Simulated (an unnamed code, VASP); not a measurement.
## BaTiO3: VASP beside the unnamed code

File POSCAR:

```
BaTiO3
1.0
    3.9723167976      0.0000000000      0.0000000000
    0.0000000000      3.9723167976      0.0000000000
    0.0000000000      0.0000000000      4.1740683064
Ba Ti O
1 1 3
Direct
    0.0000000000      0.0000000000      0.9926109041
    0.5000000000      0.5000000000      0.4745255187
    0.5000000000      0.5000000000      0.0315737051
    0.5000000000      0.0000000000      0.5146449361
    0.0000000000      0.5000000000      0.5146449361
```

Contents of INCAR.step1:

```
SYSTEM = BaTiO3
ALGO = Normal ; EDIFF = 1E-4
ENCUT = 520 ; GGA = PE
ISMEAR = 0 ; LASPH = .TRUE.
LCHARG = .FALSE. ; LREAL = .FALSE.
LWAVE = .TRUE. ; NBANDS = 28
NELM = 60 ; PREC = Accurate
SIGMA = 0.05
```

File INCAR.step2:

```
SYSTEM = BaTiO3
ALGO = Normal ; EDIFF = 1E-7
ENCUT = 520 ; ISIF = 2
ISMEAR = 0 ; ISTART = 1
LASPH = .TRUE. ; LCHARG = .FALSE.
LMIXTAU = .TRUE. ; LREAL = .FALSE.
LWAVE = .FALSE. ; METAGGA = R2SCAN
NBANDS = 28 ; NELM = 60
PREC = Accurate ; SIGMA = 0.05
```

KPOINTS

```
k-points
0
G
  8 8 8
  0 0 0
```

Input for the unnamed code:

```yaml
crystal:
  lattice:
    - [3.9723167976, 0.0, 0.0]
    - [0.0, 3.9723167976, 0.0]
    - [0.0, 0.0, 4.1740683064]
  atoms:
    - { symbol: Ba, position: [0.0, 0.0, 0.9926109041] }
    - { symbol: Ti, position: [0.5, 0.5, 0.4745255187] }
    - { symbol: O, position: [0.5, 0.5, 0.0315737051] }
    - { symbol: O, position: [0.5, 0.0, 0.5146449361] }
    - { symbol: O, position: [0.0, 0.5, 0.5146449361] }
basis:
  ecutwfc: 500
kpoints:
  mp_grid: { grid: [8, 8, 8] }
hamiltonian:
  xc: r2scan
scf:
  occupations: { method: gaussian, width: 0.05 }
output:
  forces: true
  stress: true
  eigenvalues: true
```

Change from the starting cell: strain +0.000 along x and y, +0.015 along z, atoms carried along.

Alike in both runs: task single point; functional r2SCAN; k mesh 8 × 8 × 8; occupations gaussian, width 0.05 eV; no spin polarisation.

```csv
,VASP,unnamed code
version,VASP 6.6.1,unnamed code
potentials or method,"VASP PAW PBE potentials, release 64 (Ba_sv, Ti_sv, O)","scalar-relativistic, plane waves, PAW"
plane-wave cutoff (eV),520,500
valence electrons in the cell,40,40
```

```csv
,VASP,unnamed code,unnamed code less VASP
gap on the k mesh at the Fermi level (eV),2.17,2.18,+0.013
least direct gap on the mesh (eV),2.70,2.69,-0.014
pressure (GPa),-0.6,-2.4,-1.82
"traceless stress, the component that is largest in VASP (GPa)",-1.74,-1.75,-0.014
rms of the force components (eV/Å),0.082,0.135,+0.0529
```

VASP's potentials were made for PBE, not for r2SCAN. Atom by atom the forces differ by 0.054 eV/Å (rms over components).

Neither program's run includes spin-orbit coupling.

Time and hardware:

- unnamed code: 15 s of wall time on 2 threads of an Intel Xeon Platinum 8259CL (Skylake/Cascade Lake), started by `dft run input.yaml --threads 2 --pin off --max-ram 5120MiB --backend cpu --events-out ev --progress --plain --runs-dir out`.

Each run was timed once on a shared host, so it is rough. A run may also have computed things that aren't shown. The unnamed code was a development build. These times show the scale of the cost.
